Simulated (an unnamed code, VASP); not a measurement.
**One calculation of BN, two programs**

File INCAR:

```
SYSTEM = BN
ALGO = Normal
EDIFF = 1E-6
ENCUT = 600
GGA = CA
GGA_COMPAT = .FALSE.
ISIF = 2
ISMEAR = 0
LASPH = .TRUE.
LCHARG = .TRUE.
LELF = .TRUE.
LREAL = .FALSE.
LVHAR = .TRUE.
LWAVE = .FALSE.
NBANDS = 11
NELM = 120
PREC = Accurate
SIGMA = 0.02
```

The input KPOINTS:

```
k-points
0
G
  12 12 12
  0 0 0
```

Contents of POSCAR:

```
BN
1.0
    0.0000000000      1.7534010559      1.7534010559
    1.7534010559      0.0000000000      1.7534010559
    1.7534010559      1.7534010559      0.0000000000
B N
1 1
Direct
    0.0000000000      0.0000000000      0.0000000000
    0.2500000000      0.2500000000      0.2500000000
```

Input for the unnamed code:

```yaml
crystal:
  lattice:
    - [0.0, 1.7534010559, 1.7534010559]
    - [1.7534010559, 0.0, 1.7534010559]
    - [1.7534010559, 1.7534010559, 0.0]
  atoms:
    - { symbol: B, position: [0.0, 0.0, 0.0] }
    - { symbol: "N", position: [0.25, 0.25, 0.25] }
basis:
  ecutwfc: 420
kpoints:
  mp_grid: { grid: [12, 12, 12] }
hamiltonian:
  xc: lda
  pseudopotentials: { kind: paw, paw: { folder: soft_1 } }
scf:
  occupations: { method: gaussian, width: 0.02 }
output:
  forces: true
  stress: true
  eigenvalues: true
  write_density: true
  write_potential: true
  elf: true
  volumetric_format: npy
```

Alike in both runs: task single point; functional LDA; k mesh 12 × 12 × 12; occupations gaussian, width 0.02 eV; no spin polarisation.

|  | VASP | unnamed code |
| --- | --- | --- |
| version | VASP 6.6.1 | unnamed code |
| potentials or method | VASP PAW LDA potentials, release 64 (B, N), cutoff 600 eV | scalar-relativistic, plane waves, PAW |
| valence electrons in the cell | 8 | 8 |

|  | VASP | unnamed code | unnamed code less VASP |
| --- | --- | --- | --- |
| gap on the k mesh at the Fermi level (eV) | 4.45 | 4.46 | +0.013 |
| least direct gap on the mesh (eV) | 9.11 | 9.12 | +0.007 |

LDA's correlation is that of Perdew and Zunger in VASP and of Perdew and Wang (1992) in the unnamed code.

Run times:

- unnamed code: 0.64 s of wall time on 4 threads of an Arm Neoverse V1, started by `dft run input.yaml --threads 4 --pin off --max-ram 10240MiB --backend cpu --events-out ev --progress --plain --runs-dir out`.

Each time is that of a single run on a shared host, so it is rough. A run may also have computed things that aren't shown. The unnamed code was a development build. These times show the scale of the cost.
